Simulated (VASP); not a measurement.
# PtSe2 (P-3m1) in VASP: a series of runs

Aim: see how the results for PtSe2 move with the level of theory and the settings. Levels: PBE-based screened hybrid with 20 % exact exchange, HSE06. Tasks: single point.

Program: VASP 6.6.1. These are calculated values, not measurements. Logs are shortened: lines on timing, memory, paths and dates and some standing lists are left out, and cuts for length are marked.

## Step 1: The cell of the first run

The structure is trigonal, space group P-3m1 (No. 164). The conventional cell has a = 3.729 Å, b = 3.729 Å, c = 5.277 Å, α = 90.00°, β = 90.00°, γ = 120.00°. Pt (site symmetry -3m) has 6 Se at 2.51 Å within 3.3 Å. Within 3.5 Å of Se (site symmetry 3m) lie 3 Pt at 2.51 Å and 6 Se at 3.37 to 3.44 Å.

## Step 2: Single point, PBE-based screened hybrid with 20 % exact exchange

File POSCAR:

```
PtSe2
1.0
    3.7286503637      0.0000000000      0.0000000000
   -1.8643251819      3.2291059368      0.0000000000
    0.0000000000      0.0000000000      5.2771566385
Pt Se
1 2
Direct
    0.0000000000      0.0000000000      0.0000000000
    0.3333333333      0.6666666667      0.2462188963
    0.6666666667      0.3333333333      0.7537811037
```

File INCAR.step1:

```
PREC = Accurate ; ENCUT = 400
EDIFF = 1E-5 ; ISMEAR = -1
SIGMA = 0.02 ; LREAL = False
LASPH = True ; NELM = 120
ALGO = Normal ; ISIF = 2
LWAVE = True ; NBANDS = 18
GGA = PE ; GGA_COMPAT = False
```

File INCAR.step2:

```
PREC = Accurate ; ENCUT = 400
EDIFF = 1E-6 ; ISMEAR = -1
SIGMA = 0.02 ; LREAL = False
LASPH = True ; NELM = 120
ALGO = Normal ; ISIF = 2
LWAVE = False ; LCHARG = True
GGA = PE ; LHFCALC = True
AEXX = 0.2 ; HFSCREEN = 0.1
PRECFOCK = Normal ; LELF = True
LVHAR = True ; NBANDS = 18
ISTART = 1 ; GGA_COMPAT = False
```

File KPOINTS:

```
regular mesh
0
Gamma
  6 6 2
```

Potentials or basis: VASP PAW PBE potentials, release 64 (Pt, Se).

Run with:

```sh
$ cat potpaw_PBE.64/Pt/POTCAR potpaw_PBE.64/Se/POTCAR > POTCAR
$ cp INCAR.step1 INCAR
$ mpirun -np 1 vasp_std > vasp.out
$ cp INCAR.step2 INCAR
$ mpirun -np 1 vasp_std > vasp.out
```

OUTCAR:

```text
PREC = Accurate
   ENCUT = 400
   EDIFF = 1E-6
   ISMEAR = -1
   LREAL = False
   LASPH = True
   NELM = 120
   ISIF = 2
   GGA = PE
   LHFCALC = True
   AEXX = 0.2
   HFSCREEN = 0.1
   PRECFOCK = Normal
   ISTART = 1

 ion  position               nearest neighbor table
   1  0.000  0.000  0.000-   2 2.51   3 2.51   3 2.51   2 2.51   3 2.51   2 2.51
   2  0.333  0.667  0.246-   1 2.51   1 2.51   1 2.51
   3  0.667  0.333  0.754-   1 2.51   1 2.51   1 2.51

  LATTYP: Found a hexagonal cell.
 ALAT       =     3.7286503637
 C/A-ratio  =     1.4152994043

  Lattice vectors:

 A1 = (   3.7286503637,   0.0000000000,   0.0000000000)
 A2 = (  -1.8643251819,   3.2291059368,   0.0000000000)
 A3 = (   0.0000000000,   0.0000000000,   5.2771566385)

Analysis of symmetry for initial positions (statically):
=====================================================================
 Subroutine PRICEL returns:
 Original cell was already a primitive cell.

 Routine SETGRP: Setting up the symmetry group for a
 hexagonal supercell.

 Subroutine GETGRP returns: Found 12 space group operations
 (whereof 12 operations were pure point group operations)
 out of a pool of 24 trial point group operations.

The static configuration has the point symmetry D_3d.

Analysis of symmetry for dynamics (positions and initial velocities):
=====================================================================
 Subroutine PRICEL returns:
 Original cell was already a primitive cell.

 Routine SETGRP: Setting up the symmetry group for a
 hexagonal supercell.

 Subroutine GETGRP returns: Found 12 space group operations
 (whereof 12 operations were pure point group operations)
 out of a pool of 24 trial point group operations.

The dynamic configuration has the point symmetry D_3d.

 Subroutine INISYM returns: Found 12 space group operations
 (whereof 12 operations are pure point group operations),
 and found     1 'primitive' translations

----------------------------------------------------------------------------------------

                                     Primitive cell

  volume of cell :      63.5381

  direct lattice vectors                    reciprocal lattice vectors
     3.728650364  0.000000000  0.000000000     0.268193556  0.154841622  0.000000000
    -1.864325182  3.229105937  0.000000000     0.000000000  0.309683243  0.000000000
     0.000000000  0.000000000  5.277156639     0.000000000  0.000000000  0.189495986

  length of vectors
     3.728650364  3.728650364  5.277156639     0.309683243  0.309683243  0.189495986

  position of ions in fractional coordinates (direct lattice)
     0.000000000  0.000000000  0.000000000
     0.333333333  0.666666667  0.246218896
     0.666666667  0.333333333  0.753781104

  ion indices of the primitive-cell ions
   primitive index   ion index
                 1           1
                 2           2
                 3           3

----------------------------------------------------------------------------------------

 KPOINTS: regular mesh

Automatic generation of k-mesh.
 Grid dimensions read from file:
 generate k-points for:    6    6    2

 Generating k-lattice:

  Cartesian coordinates                     Fractional coordinates (reciprocal lattice)
     0.044698926  0.025806937  0.000000000     0.166666667  0.000000000  0.000000000
     0.000000000  0.051613874  0.000000000     0.000000000  0.166666667  0.000000000
     0.000000000  0.000000000  0.094747993     0.000000000  0.000000000  0.500000000

  Length of vectors
     0.051613874  0.051613874  0.094747993

  Shift w.r.t. Gamma in fractional coordinates (k-lattice)
     0.000000000  0.000000000  0.000000000

 Subroutine IBZKPT returns following result:
 ===========================================

 Found     14 irreducible k-points:

 Following reciprocal coordinates:
            Coordinates               Weight
  0.000000  0.000000  0.000000      1.000000
  0.166667  0.000000  0.000000      6.000000
  0.333333  0.000000  0.000000      6.000000
  0.500000  0.000000  0.000000      3.000000
  0.166667  0.166667  0.000000      6.000000
  0.333333  0.166667  0.000000     12.000000
  0.333333  0.333333  0.000000      2.000000
  0.000000  0.000000  0.500000      1.000000
  0.166667  0.000000  0.500000      6.000000
  0.333333  0.000000  0.500000      6.000000
  0.500000  0.000000  0.500000      3.000000
  0.166667  0.166667  0.500000      6.000000
  0.333333  0.166667  0.500000     12.000000
  0.333333  0.333333  0.500000      2.000000
   k-points           NKPTS =     14   k-points in BZ     NKDIM =     72   number of bands    NBANDS=     18
   number of dos      NEDOS =    301   number of ions     NIONS =      3
   total plane-waves  NPLWV =  20736
   dimension x,y,z NGX =    24 NGY =   24 NGZ =   36
   dimension x,y,z NGXF=    48 NGYF=   48 NGZF=   72
   ions per type =               1   2
   NGX,Y,Z   is equivalent  to a cutoff of  10.70, 10.70, 11.34 a.u.
   NGXF,Y,Z  is equivalent  to a cutoff of  21.40, 21.40, 22.68 a.u.
 SYSTEM =  unknown system
   PREC   = accura    normal or accurate (medium, high low for compatibility)
   ISTART =      1    job   : 0-new  1-cont  2-samecut
   ICHARG =      0    charge: 1-file 2-atom 10-const
   ISPIN  =      1    spin polarized calculation?
   LNONCOLLINEAR =      F non collinear calculations
   LSORBIT =      F    spin-orbit coupling
   LASPH  =      T    aspherical Exc in radial PAW
   ENCUT  =  400.0 eV  29.40 Ry    5.42 a.u.   6.08  6.08  8.61*2*pi/ulx,y,z
   NELM   =    120;   NELMIN=  2; NELMDL=  0     # of ELM steps
   EDIFF  = 0.1E-05   stopping-criterion for ELM
   LREAL  =      F    real-space projection
   EDIFFG = 0.1E-04   stopping-criterion for IOM
   NSW    =      0    number of steps for IOM
   IBRION =     -1    ionic relax: 0-MD 1-quasi-New 2-CG
   NFREE  =      0    steps in history (QN), initial steepest desc. (CG)
   ISIF   =      2    stress and relaxation
   ISYM   =      3    0-nonsym 1-usesym 2-fastsym
   POTIM  = 0.5000    time-step for ionic-motion
   TEBEG  =    0.0;   TEEND  =   0.0 temperature during run
   PSTRESS=    0.0 pullay stress
   NELECT =      22.0000    total number of electrons
   NUPDOWN=      -1.0000    fix difference up-down
   EMIN   =  10.00;   EMAX   =-10.00  energy-range for DOS
   EFERMI =   0.00;   METHOD = LEGACY
   ISMEAR =    -1;   SIGMA  =   0.02  broadening in eV -4-tet -1-fermi 0-gaus
   EFERMI_NEDOS =   21; number of points for ismear=-14 and -15
   IALGO  =     38    algorithm
   IMIX   =      1    mixing-type and parameters
     AMIX     =   0.40;   BMIX     =  1.00
     AMIX_MAG =   1.60;   BMIX_MAG =  1.00
  volume/ion in A,a.u.               =      21.18       142.93
  Fermi-wavevector in a.u.,A,eV,Ry     =   1.149576  2.172384 17.980444  1.321525
  Thomas-Fermi vector in A             =   2.286245
   LORBIT       =      0    0 simple, 1 ext, 2 COOP (PROOUT), +10 PAW based schemes
   GGA     = PE    functional components
   LHFCALC =     T    Hartree Fock is set to
   PRECFOCK=normal    Normal, Fast or Accurate (Low or Medium for compatibility)
   ENCUT4O =  -1.0   cutoff for four orbital integrals eV
   NKREDX  =     1    reduce k-point grid by
   NKREDY  =     1    reduce k-point grid by
   NKREDZ  =     1    reduce k-point grid by
   AEXX    =    0.2000 exact exchange contribution
   HFSCREEN=    0.1000 screening length (either q_TF or 0.3 A-1)
   HFSCREENC=   0.1000 screening length for correlation (either q_TF or 0.3 A-1)
   ENCUTFOCK=  -1.0 apply spherical cutoff to Coloumb kernel
   IVDW    =     0    specifies the selected vdW correction
   LEPSILON=     F    determine dielectric tensor
   LRPA    =     F    only Hartree local field effects (RPA)
 non-spin polarized calculation
  energy-cutoff  :      400.00
  volume of cell :       63.54
 maximum number of plane-waves:      1176
  NGX = 20; NGY = 20; NGZ = 28

 number of electron      21.9999998 magnetization

 Free energy of the ion-electron system (eV)
  ---------------------------------------------------
  ext. energy  EPLUGINS =         0.00000000
  ---------------------------------------------------
  free energy    TOTEN  =       -17.24111161 eV

  energy without entropy =      -17.24108943  energy(sigma->0) =      -17.24110052

 E-fermi :   6.0327     XC(G=0):  -8.7960

 val. band max:        5.9137669447   @ k =   0.0000   0.0000   0.0000
 cond. band min:       6.1793049178   @ k =   0.3333   0.3333   0.0000
 fundamental gap:      0.2655379731
 Fermi energy:         6.0326532095

 k-point     1 :       0.0000    0.0000    0.0000
  band No.  band energies     occupation
      1     -11.1305      2.00000
      2      -8.4124      2.00000
      3      -2.1620      2.00000
      4      -1.3245      2.00000
      5      -1.3245      2.00000
      6       0.8758      2.00000
[... 10 lines left out ...]
     17      13.8941      0.00000
     18      18.3404      0.00000

 k-point     2 :       0.1667    0.0000    0.0000
  band No.  band energies     occupation
      1     -10.8090      2.00000
      2      -8.5188      2.00000
      3      -1.7877      2.00000
      4      -1.1632      2.00000
      5      -1.1178      2.00000
      6       0.4935      2.00000
[... 10 lines left out ...]
     17      14.8164      0.00000
     18      15.6064      0.00000

 k-point     3 :       0.3333    0.0000    0.0000
  band No.  band energies     occupation
      1      -9.9998      2.00000
      2      -8.7783      2.00000
      3      -1.5344      2.00000
      4      -0.7666      2.00000
      5      -0.6491      2.00000
      6      -0.2564      2.00000
[... 10 lines left out ...]
     17      14.5215      0.00000
     18      15.5772      0.00000

 k-point     4 :       0.5000    0.0000    0.0000
  band No.  band energies     occupation
      1      -9.2152      2.00000
      2      -9.1948      2.00000
      3      -2.3128      2.00000
      4      -0.6997      2.00000
      5      -0.3425      2.00000
      6       0.9105      2.00000
[... 10 lines left out ...]
     17      13.9812      0.00000
     18      17.8128      0.00000

 k-point     5 :       0.1667    0.1667    0.0000
  band No.  band energies     occupation
      1     -10.2408      2.00000
      2      -8.6904      2.00000
      3      -1.1644      2.00000
      4      -0.9437      2.00000
      5      -0.9003      2.00000
      6      -0.1361      2.00000
[... 10 lines left out ...]
     17      14.5375      0.00000
     18      15.0945      0.00000

 k-point     6 :       0.3333    0.1667    0.0000
  band No.  band energies     occupation
      1      -9.4466      2.00000
      2      -8.9482      2.00000
      3      -1.8529      2.00000
      4      -0.9338      2.00000
      5      -0.3369      2.00000
      6      -0.0075      2.00000
[... 97 lines left out ...]
 k-point    11 :       0.5000    0.0000    0.5000
  band No.  band energies     occupation
      1      -9.3722      2.00000
      2      -8.9443      2.00000
      3      -2.6037      2.00000
      4      -0.8660      2.00000
      5      -0.5090      2.00000
      6       0.0503      2.00000
[... 10 lines left out ...]
     17      15.9119      0.00000
     18      16.7198      0.00000

 k-point    12 :       0.1667    0.1667    0.5000
  band No.  band energies     occupation
      1      -9.8066      2.00000
      2      -9.2429      2.00000
      3      -1.6449      2.00000
      4      -1.1786      2.00000
      5      -0.4622      2.00000
      6       0.1889      2.00000
[... 10 lines left out ...]
     17      14.7650      0.00000
     18      15.2320      0.00000

 k-point    13 :       0.3333    0.1667    0.5000
  band No.  band energies     occupation
      1      -9.2841      2.00000
      2      -9.0661      2.00000
      3      -2.0810      2.00000
      4      -1.2465      2.00000
      5      -0.3835      2.00000
      6       0.3195      2.00000
[... 10 lines left out ...]
     17      14.8093      0.00000
     18      16.2340      0.00000

 k-point    14 :       0.3333    0.3333    0.5000
  band No.  band energies     occupation
      1      -9.0564      2.00000
      2      -9.0564      2.00000
      3      -1.3319      2.00000
      4      -1.3319      2.00000
      5      -1.1688      2.00000
      6       0.6209      2.00000
[... 10 lines left out ...]
     17      14.0960      0.00000
     18      16.5995      0.00000

------------------------ aborting loop because EDIFF is reached ----------------------------------------

  FORCE on cell =-STRESS in cart. coord.  units (eV):
  Direction    XX          YY          ZZ          XY          YZ          ZX
  --------------------------------------------------------------------------------------
  -------------------------------------------------------------------------------------
  Total       -0.1315321     -0.1315321      0.1305015      0.0000000      0.0000000      0.0000000
  in kB       -3.3167176     -3.3167176      3.2907292      0.0000000      0.0000000      0.0000000
  external PRESSURE =      -1.1142353 kB  Pullay stress =       0.0000000 kB

 VOLUME and BASIS-vectors are now :
 -----------------------------------------------------------------------------
  energy-cutoff  :      400.00
  volume of cell :       63.54
      direct lattice vectors                 reciprocal lattice vectors
     3.728650364  0.000000000  0.000000000     0.268193556  0.154841622  0.000000000
    -1.864325182  3.229105937  0.000000000     0.000000000  0.309683243  0.000000000
     0.000000000  0.000000000  5.277156639     0.000000000  0.000000000  0.189495986

 POSITION                                       TOTAL-FORCE (eV/Angst)
 -----------------------------------------------------------------------------------
      0.00000      0.00000      0.00000        -0.000000      0.000000      0.000000
     -0.00000      2.15274      1.29934        -0.000000      0.000000     -0.235000
      1.86433      1.07637      3.97782         0.000000     -0.000000      0.235000
 -----------------------------------------------------------------------------------
    total drift:                                0.000000      0.000000      0.000003

  FREE ENERGIE OF THE ION-ELECTRON SYSTEM (eV)
  ---------------------------------------------------
  free  energy   TOTEN  =       -17.2411116137 eV

  energy  without entropy=      -17.2410894269  energy(sigma->0) =      -17.24110052
```

Run time: 17 min. Hardware: 1 thread of Oxide Virtual Turin-like, shared host; peak memory 0.23 GiB.

Results:

| Quantity | Value |
| --- | --- |
| Free energy | -17.2411 eV |
| Pressure | -0.1 GPa |
| Largest force | 0.235 eV/Å |
| Band gap on the k mesh | 0.27 eV (least direct gap 1.75 eV) |

Forces on the atoms (eV/Å):
```
Pt   0.000  0.000  0.000
Se   0.000  0.000 -0.235
Se   0.000  0.000  0.235
```

Caveat: the k points lie up to 0.60 Å⁻¹ apart; the PAW data sets were made with another functional, which shifts forces and pressure a little; spin-orbit coupling is left out, which moves the levels of the heavy elements. A k mesh can miss the band edges.

## Step 3: Single point, HSE06

POSCAR is that of step 2.

File INCAR.step1:

```
SYSTEM = PtSe2
  PREC = Accurate
  ENCUT = 400
  EDIFF = 1E-5
  ISMEAR = 0
  SIGMA = 0.05
  LREAL = .FALSE.
  LASPH = .TRUE.
  NELM = 120
  ALGO = Normal
  ISIF = 2
  LWAVE = .TRUE.
  LCHARG = .FALSE.
  GGA = PE
  NBANDS = 18
  GGA_COMPAT = .FALSE.
```

File INCAR.step2:

```
SYSTEM = PtSe2
  PREC = Accurate
  ENCUT = 400
  EDIFF = 1E-6
  ISMEAR = 0
  SIGMA = 0.05
  LREAL = .FALSE.
  LASPH = .TRUE.
  NELM = 120
  ALGO = Normal
  ISIF = 2
  LWAVE = .FALSE.
  LCHARG = .FALSE.
  GGA = PE
  LHFCALC = .TRUE.
  HFSCREEN = 0.2079
  PRECFOCK = Normal
  ISTART = 1
  NBANDS = 18
  GGA_COMPAT = .FALSE.
```

File KPOINTS:

```
regular mesh
0
G
  6 6 2
  0 0 0
```

Potentials or basis: VASP PAW PBE potentials, release 64 (Pt, Se).

Run with:

```sh
$ cat potpaw_PBE.64/Pt/POTCAR potpaw_PBE.64/Se/POTCAR > POTCAR
$ cp INCAR.step1 INCAR
$ mpirun -np 1 vasp_std > vasp.out
$ cp INCAR.step2 INCAR
$ mpirun -np 1 vasp_std > vasp.out
```

Wall time 21 min (1 thread of Oxide Virtual Turin-like, shared host); peak memory 0.23 GiB.

It converged, with:

```yaml
Free_energy: -17.2243 eV
Pressure: -0.7 GPa
Largest_force: 0.301 eV/Å
Band_gap_on_the_k_mesh: 0.19 eV (least direct gap 1.69 eV)
```

Forces in eV/Å, atoms in the order of the input:
```
Pt   0.000  0.000  0.000
Se   0.000  0.000 -0.301
Se   0.000  0.000  0.301
```

Stress tensor (GPa, compression positive):
```
-0.99  0.00  0.00
 0.00 -0.99  0.00
 0.00  0.00 -0.27
```

Levels at points of the mesh, in eV from the valence-band top:
| k point | band 7 | band 8 | band 9 | band 10 | band 11 | band 12 | band 13 | band 14 | band 15 | band 16 |
| --- | --- | --- | --- | --- | --- | --- | --- | --- | --- | --- |
| (0.00, 0.00, 0.00) | -5.12 | -3.59 | -1.41 | -1.41 | 0.00 | 1.69 | 1.69 | 4.19 | 4.64 | 7.94 |
| (0.50, 0.00, 0.00) | -4.65 | -4.49 | -4.19 | -3.92 | -3.76 | 0.91 | 2.47 | 5.11 | 6.17 | 7.52 |
| (0.00, 0.00, 0.50) | -5.15 | -3.37 | -2.48 | -1.76 | -1.76 | 2.42 | 2.42 | 5.17 | 6.76 | 7.45 |
| (0.50, 0.00, 0.50) | -4.65 | -4.54 | -4.22 | -3.34 | -1.97 | 1.26 | 1.79 | 4.80 | 5.24 | 7.41 |

Caveat: the k points lie up to 0.60 Å⁻¹ apart; the PAW data sets were made with another functional, which shifts forces and pressure a little; spin-orbit coupling is left out, which moves the levels of the heavy elements.
